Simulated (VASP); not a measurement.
Input of a VASP 6.6.1 run:

The input INCAR:

```
PREC = Accurate
ENCUT = 520
EDIFF = 1E-8
ISMEAR = -1
SIGMA = 0.05
LREAL = F
LASPH = T
NELM = 100
ALGO = Normal
ISIF = 2
LWAVE = F
LCHARG = F
GGA = PE
LEFG = T
NBANDS = 19
```

File KPOINTS:

```
regular mesh
0
Gamma
  11 11 11
```

POSCAR

```
Zn
1.0
    0.0000000000      2.9088993262      2.9088993262
    2.9088993262      0.0000000000      2.9088993262
    2.9088993262      2.9088993262      0.0000000000
Zn
2
Direct
    0.0000000000      0.0000000000      0.0000000000
    0.2500000000      0.2500000000      0.2500000000
```

Potentials or basis: VASP PAW PBE potentials, release 64 (Zn).

The run is started by

```sh
$ cat potpaw_PBE.64/Zn/POTCAR > POTCAR
$ mpirun -np 1 vasp_std > vasp.out
```

(1) What does it give for the pressure?

(2) Estimate the band gap on the k mesh.

## Answers

(1) 0.2 GPa.

(2) zero (band 12 reaches 5.49 eV, above the bottom of band 13 at -0.35 eV).

Caveat: without QUAD_EFG the Cq values of the log hold for a quadrupole moment of 1 mb, not for the nuclei.

Timing: the VASP run behind this (2 atoms in its input) needed 46 s on one MPI rank of Intel Xeon Platinum 8488C (Sapphire Rapids). The host was shared, so the time is rough.
